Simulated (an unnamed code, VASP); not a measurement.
## ReS in VASP and in the unnamed code

Contents of INCAR:

```
  PREC = Accurate
  ENCUT = 600
  EDIFF = 1E-6
  ISMEAR = 0
  SIGMA = 0.1
  LREAL = F
  LASPH = T
  NELM = 100
  ALGO = Normal
  ISIF = 3
  LWAVE = F
  LCHARG = F
  GGA = PE
  IBRION = 2
  NSW = 100
  EDIFFG = -0.01
```

The input KPOINTS:

```
regular mesh
0
Gamma
  14 14 14
```

File POSCAR:

```
ReS
1.0
    2.9760799174      0.0000000000      0.0000000000
    0.0000000000      2.9760799174      0.0000000000
    0.0000000000      0.0000000000      2.9760799174
Re S
1 1
Direct
    0.0000000000      0.0000000000      0.0000000000
    0.5000000000      0.5000000000      0.5000000000
```

Input for the unnamed code:

```yaml
crystal:
  lattice:
    - [2.9760799174, 0.0, 0.0]
    - [0.0, 2.9760799174, 0.0]
    - [0.0, 0.0, 2.9760799174]
  atoms:
    - { symbol: Re, position: [0.0, 0.0, 0.0] }
    - { symbol: S, position: [0.5, 0.5, 0.5] }
basis:
  ecutwfc: 420
kpoints:
  mp_grid: { grid: [14, 14, 14] }
hamiltonian:
  xc: pbe
scf:
  occupations: { method: gaussian, width: 0.1 }
output:
  forces: true
  stress: true
  eigenvalues: true
relax:
  adjacent_minimum: "off"
  f_tol: 0.01
  max_steps: 80
  cell: { stress_tol: 0.05 }
```

Alike in both runs: task relaxation of cell and atoms; functional PBE; k mesh 14 × 14 × 14; occupations gaussian, width 0.1 eV; no spin polarisation.

|  | VASP | unnamed code |
| --- | --- | --- |
| version | VASP 6.6.1 | unnamed code |
| potentials or method | VASP PAW PBE potentials, release 64 (Re, S) | scalar-relativistic, plane waves, PAW |
| plane-wave cutoff (eV) | 600 | 420 |
| valence electrons in the cell | 13 | 21 |

```csv
,VASP,unnamed code,unnamed code less VASP
"gap on the k mesh at the Fermi level, each at its own relaxed structure (eV)",none,none,-
relaxed volume (Å³/atom),13.22,13.17,-0.049
relaxed length of the cell vector where the two differ most in proportion (Å),2.979,2.976,-0.0037
```

A gap of «none» marks a metal or a gap that the smearing closes. VASP's potentials hold 13 valence electrons a cell and the unnamed code's 21, so a difference there can come from the potentials and not from the codes.

Neither program's run includes spin-orbit coupling.

Cost of the runs:

- unnamed code: 28 s of wall time on 1 thread of an Intel Xeon at 2.5 GHz (Skylake/Cascade Lake), started by `dft run input.yaml --threads 1 --pin off --max-ram 2560MiB --backend cpu --events-out ev --progress --plain --runs-dir out`.

Each time is that of a single run on a shared host, so it is rough. The unnamed code's time covers its whole relaxation, of 3 steps. The unnamed code was a development build.
